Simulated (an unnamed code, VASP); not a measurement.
# In3H: VASP beside the unnamed code

```
In H
1.0
     6.08489    0.00000    0.00000
    -3.04245    5.26967    0.00000
     0.00000    0.00000    3.14065
In H
3 1
Direct
  0.50000 0.00000 0.00000
  0.00000 0.50000 0.00000
  0.50000 0.50000 0.00000
  0.00000 0.00000 0.00000
```

Alike in both runs: functional PBE; k mesh 12 × 12 × 14; occupations gaussian, width 0.1 eV; no spin polarisation.

The unnamed code relaxed the structure, and its values are those at the end. VASP's run is a single point on that final structure, the one shown.

|  | VASP | unnamed code |
| --- | --- | --- |
| version | VASP 6.6.1 | unnamed code |
| potentials or method | VASP PAW PBE potentials, release 64 (In_d, H) | scalar-relativistic, plane waves, PAW |
| plane-wave cutoff (eV) | 520 | 420 |
| valence electrons in the cell | 40 | 40 |

|  | VASP | unnamed code | unnamed code less VASP |
| --- | --- | --- | --- |
| gap on the k mesh at the Fermi level (eV) | none | none | - |
| pressure (GPa) | 0.0 | 0.0 | +0.02 |

A gap of «none» marks a metal or a gap that the smearing closes. The functional is the same, so the differences come from potentials, cutoffs and numerics.

Cost of the runs:

- unnamed code: 140 s of wall time on 1 thread of an Arm Neoverse V1, started by `dft run input.yaml --threads 1 --pin off --max-ram 2560MiB --backend cpu --events-out ev --progress --plain --runs-dir out`.

Each time is that of a single run on a host shared with other jobs, which can slow it. The unnamed code's time covers its whole relaxation, of 6 steps. The unnamed code was a development build.
